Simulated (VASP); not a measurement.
# ZrFeSiSClO (an interface model) in VASP: single point with r2SCAN

Aim: the single point of ZrFeSiSClO (an interface model) with r2SCAN.

All numbers are computed with VASP 6.6.1; they aren't measurements. Logs are shortened: lines on timing, memory, paths and dates and some standing lists are left out, and cuts for length are marked.

## (1) The cell of the first run

The cell holds layers of an interface, 12 atoms: a = 3.758 Å, b = 3.527 Å, c = 16.777 Å, α = 89.86°, β = 89.92°, γ = 89.77°.

## (2) Single point, r2SCAN

File POSCAR:

```
ZrFeSiSClO
1.0
    3.7577430000      0.0075450000      0.0026330000
    0.0070790000      3.5267780000      0.0044280000
    0.0118090000      0.0211640000     16.7768410000
S Si Zr Fe O Cl
2 2 2 2 2 2
Direct
    0.4003500000      0.5809140000      0.0603500000
    0.9076510000      0.1016440000      0.4366740000
    0.4043500000      0.1046830000      0.2478280000
    0.9116940000      0.5951530000      0.2493740000
    0.3956150000      0.6042390000      0.3849480000
    0.8934200000      0.1042880000      0.1119000000
    0.2800910000      0.7977500000      0.8054480000
    0.7737170000      0.2972130000      0.7085020000
    0.2802330000      0.2868500000      0.7171930000
    0.7609250000      0.7994920000      0.7974950000
    0.2625720000      0.3044220000      0.9026190000
    0.7836560000      0.8040840000      0.6163140000
```

File INCAR.step1:

```
SYSTEM = ZrFeSiSClO
  ALGO = Normal
  EDIFF = 1E-5
  ENCUT = 580
  GGA = PE
  GGA_COMPAT = .FALSE.
  ISMEAR = -1
  LASPH = .TRUE.
  LCHARG = .FALSE.
  LREAL = .FALSE.
  LWAVE = .TRUE.
  NBANDS = 63
  NELM = 120
  PREC = Accurate
  SIGMA = 0.1
```

File INCAR.step2:

```
SYSTEM = ZrFeSiSClO
  ALGO = Normal
  EDIFF = 1E-6
  ENCUT = 580
  GGA_COMPAT = .FALSE.
  ISIF = 2
  ISMEAR = -1
  ISTART = 1
  LASPH = .TRUE.
  LCHARG = .FALSE.
  LMIXTAU = .TRUE.
  LREAL = .FALSE.
  LWAVE = .FALSE.
  METAGGA = R2SCAN
  NBANDS = 63
  NELM = 120
  PREC = Accurate
  SIGMA = 0.1
```

File KPOINTS:

```
Automatic mesh
0
Gamma
  5 5 1
  0.5 0 0.5
```

Potentials or basis: VASP PAW PBE potentials, release 64 (S, Si, Zr_sv, Fe_sv, O, Cl).

Started as:

```bash
> cat potpaw_PBE.64/S/POTCAR potpaw_PBE.64/Si/POTCAR potpaw_PBE.64/Zr_sv/POTCAR potpaw_PBE.64/Fe_sv/POTCAR potpaw_PBE.64/O/POTCAR potpaw_PBE.64/Cl/POTCAR > POTCAR
> cp INCAR.step1 INCAR
> mpirun -np 1 vasp_std > vasp.out
> cp INCAR.step2 INCAR
> mpirun -np 1 vasp_std > vasp.out
```

OUTCAR:

```text
SYSTEM = ZrFeSiSClO
   EDIFF = 1E-6
   ENCUT = 580
   ISIF = 2
   ISMEAR = -1
   ISTART = 1
   LASPH = .TRUE.
   LREAL = .FALSE.
   METAGGA = R2SCAN
   NELM = 120
   PREC = Accurate

 ion  position               nearest neighbor table
   1  0.400  0.581  0.060-   6 2.64   6 2.69   6 2.76   6 2.79
   2  0.908  0.102  0.437-   5 2.68   5 2.70   5 2.75   5 2.75
   3  0.404  0.105  0.248-   4 2.53   4 2.58   4 2.59   4 2.61   5 2.90   5 2.90   6 2.93   6 2.98

   4  0.912  0.595  0.249-   3 2.53   3 2.58   3 2.59   3 2.61   6 2.89   5 2.91   6 2.92   5 2.99
[... 5 lines left out ...]
   7  0.280  0.798  0.805-  10 1.81  10 1.96  11 2.38  11 2.42
   8  0.774  0.297  0.709-   9 1.86   9 1.91  12 2.33  12 2.36
   9  0.280  0.287  0.717-   8 1.86   8 1.91
  10  0.761  0.799  0.797-   7 1.81   7 1.96
  11  0.263  0.304  0.903-   7 2.38   7 2.42
  12  0.784  0.804  0.616-   8 2.33   8 2.36

  LATTYP: Found a triclinic cell.
 ALAT       =     3.5267878843
 B/A-ratio  =     1.0654883765
 C/A-ratio  =     4.7569797379
 COS(alpha) =     0.0014071018
 COS(beta)  =     0.0025184410
 COS(gamma) =     0.0040159281

  Lattice vectors:

 A1 = (  -0.0070790000,  -3.5267780000,  -0.0044280000)
 A2 = (  -3.7577430000,  -0.0075450000,  -0.0026330000)
 A3 = (  -0.0118090000,  -0.0211640000, -16.7768410000)

Analysis of symmetry for initial positions (statically):
=====================================================================
 Subroutine PRICEL returns:
 Original cell was already a primitive cell.

 Routine SETGRP: Setting up the symmetry group for a
 triclinic supercell.

 Subroutine GETGRP returns: Found  1 space group operations
 (whereof  1 operations were pure point group operations)
 out of a pool of  2 trial point group operations.

The static configuration has the point symmetry C_1 .

Analysis of symmetry for dynamics (positions and initial velocities):
=====================================================================
 Subroutine PRICEL returns:
 Original cell was already a primitive cell.

 Routine SETGRP: Setting up the symmetry group for a
 triclinic supercell.

 Subroutine GETGRP returns: Found  1 space group operations
 (whereof  1 operations were pure point group operations)
 out of a pool of  2 trial point group operations.

The dynamic configuration has the point symmetry C_1 .

[... 114 lines left out ...]
   POTIM  = 0.5000    time-step for ionic-motion
   TEBEG  =    0.0;   TEEND  =   0.0 temperature during run
   PSTRESS=    0.0 pullay stress
   NELECT =     102.0000    total number of electrons
   NUPDOWN=      -1.0000    fix difference up-down
   EMIN   =  10.00;   EMAX   =-10.00  energy-range for DOS
   EFERMI =   0.00;   METHOD = LEGACY
   ISMEAR =    -1;   SIGMA  =   0.10  broadening in eV -4-tet -1-fermi 0-gaus
   EFERMI_NEDOS =   21; number of points for ismear=-14 and -15
   IALGO  =     38    algorithm
   IMIX   =      4    mixing-type and parameters
     AMIX     =   0.40;   BMIX     =  1.00
     AMIX_MAG =   1.60;   BMIX_MAG =  1.00
  volume/ion in A,a.u.               =      18.53       125.03
  Fermi-wavevector in a.u.,A,eV,Ry     =   1.262614  2.385995 21.690332  1.594194
  Thomas-Fermi vector in A             =   2.396013
   LORBIT       =      0    0 simple, 1 ext, 2 COOP (PROOUT), +10 PAW based schemes
   METAGGA = R2SCAN    functional components
   LHFCALC =     F    Hartree Fock is set to
   AEXX    =    0.0000 exact exchange contribution
   IVDW    =     0    specifies the selected vdW correction
   LEPSILON=     F    determine dielectric tensor
   LRPA    =     F    only Hartree local field effects (RPA)
 non-spin polarized calculation
  energy-cutoff  :      580.00
  volume of cell :      222.34
 maximum number of plane-waves:      7099
 NGX is ok and might be reduce to    30
   NGX = 15   NGY = 13   NGZ = 65

 number of electron     101.9999982 magnetization

 Free energy of the ion-electron system (eV)
  ---------------------------------------------------
  ext. energy  EPLUGINS =         0.00000000
  ---------------------------------------------------
  free energy    TOTEN  =      -143.09503114 eV

  energy without entropy =     -142.84304132  energy(sigma->0) =     -142.96903623

 E-fermi :   5.4559     XC(G=0): -10.5443

 val. band max:        5.4543158438   @ k =  -0.3000   0.2000   0.5000
 cond. band min:       5.4627012555   @ k =   0.5000  -0.0000   0.5000
 fundamental gap:      0.0083854117
 Fermi energy:         5.4559226502

 k-point     1 :       0.1000   -0.0000    0.5000
  band No.  band energies     occupation
      1     -84.8445      2.00000
      2     -84.8080      2.00000
      3     -49.8152      2.00000
      4     -49.7448      2.00000
      5     -49.5050      2.00000
      6     -49.4911      2.00000
[... 847 lines left out ...]
     62       7.8244      0.00000
     63       8.1035      0.00000

------------------------ aborting loop because EDIFF is reached ----------------------------------------

  FORCE on cell =-STRESS in cart. coord.  units (eV):
  Direction    XX          YY          ZZ          XY          YZ          ZX
  --------------------------------------------------------------------------------------
  -------------------------------------------------------------------------------------
  Total      -22.6217521    -18.1714558    -10.5514375     -0.1801932      0.2171630      0.5701240
  in kB     -163.0136927   -130.9445930    -76.0342869     -1.2984832      1.5648895      4.1083475
  external PRESSURE =    -123.3308575 kB  Pullay stress =       0.0000000 kB

 VOLUME and BASIS-vectors are now :
 -----------------------------------------------------------------------------
  energy-cutoff  :      580.00
  volume of cell :      222.34
      direct lattice vectors                 reciprocal lattice vectors
     3.757743000  0.007545000  0.002633000     0.266118391 -0.000533922 -0.000186644
     0.007079000  3.526778000  0.004428000    -0.000569070  0.283546515 -0.000357294
     0.011809000  0.021164000 16.776841000    -0.000041615 -0.000074754  0.059606101

 POSITION                                       TOTAL-FORCE (eV/Angst)
 -----------------------------------------------------------------------------------
      1.50924      2.05305      1.01611         0.193766      0.754972      0.695379
      3.41660      0.37457      7.32885        -0.040189      0.181091     -0.186779
      1.52311      0.37749      4.15930         0.016605     -0.125903      0.113511
      3.43307      2.11113      4.18874        -0.181953      0.181642     -0.136430
      1.49544      2.14215      6.46193         0.178646     -0.094342     -1.177212
      3.35930      0.37691      1.88014         0.139546     -0.359178      1.209603
      1.06767      2.83265     13.51714        -1.057564      0.320117      0.214490
      2.91790      1.06904     11.88978         0.228530     -0.002805     -0.006838
      1.06354      1.02895     12.03424        -0.346378      0.041440      1.895409
      2.87444      2.84225     13.38499         0.967160     -0.037086     -1.751612
      0.99949      1.09471     15.14513        -0.008539     -0.569395     -1.851605
      2.95775      2.85478     10.34543        -0.089631     -0.290554      0.982085
 -----------------------------------------------------------------------------------
    total drift:                               -0.061138     -0.010744      0.008891

  FREE ENERGIE OF THE ION-ELECTRON SYSTEM (eV)
  ---------------------------------------------------
  free  energy   TOTEN  =      -143.0950311403 eV

  energy  without entropy=     -142.8430413194  energy(sigma->0) =     -142.96903623
```

Wall time 23 min (1 thread of Intel Xeon Platinum 8375C at 2.90GHz (Ice Lake), shared host); peak memory 0.49 GiB.

Results:

| Quantity | Value |
| --- | --- |
| Free energy | -143.0950 eV |
| Pressure | -12.3 GPa |
| Largest force | 2.001 eV/Å |
| Band gap on the k mesh | zero (bands 51 and 52 overlap by 0.72 eV) |

Forces in eV/Å, atoms in the order of the input:
```
S    0.194  0.755  0.695
S   -0.040  0.181 -0.187
Si   0.017 -0.126  0.114
Si  -0.182  0.182 -0.136
Zr   0.179 -0.094 -1.177
Zr   0.140 -0.359  1.210
Fe  -1.058  0.320  0.214
Fe   0.229 -0.003 -0.007
O   -0.346  0.041  1.895
O    0.967 -0.037 -1.752
Cl  -0.009 -0.569 -1.852
Cl  -0.090 -0.291  0.982
```

Stress tensor (GPa, compression positive):
```
-16.30  -0.13   0.41
 -0.13 -13.09   0.16
  0.41   0.16  -7.60
```

Caveat: the k points lie up to 0.37 Å⁻¹ apart, too coarse for converged energies and pressures of a metal; the PAW data sets were made with another functional, which shifts forces and pressure a little; the run has no spin polarisation; semilocal functionals often make such compounds metallic where correlation or magnetic order opens a gap, which also shifts bond lengths. Spin polarisation is off, so any magnetic state and its effect on volume and gap are missing.
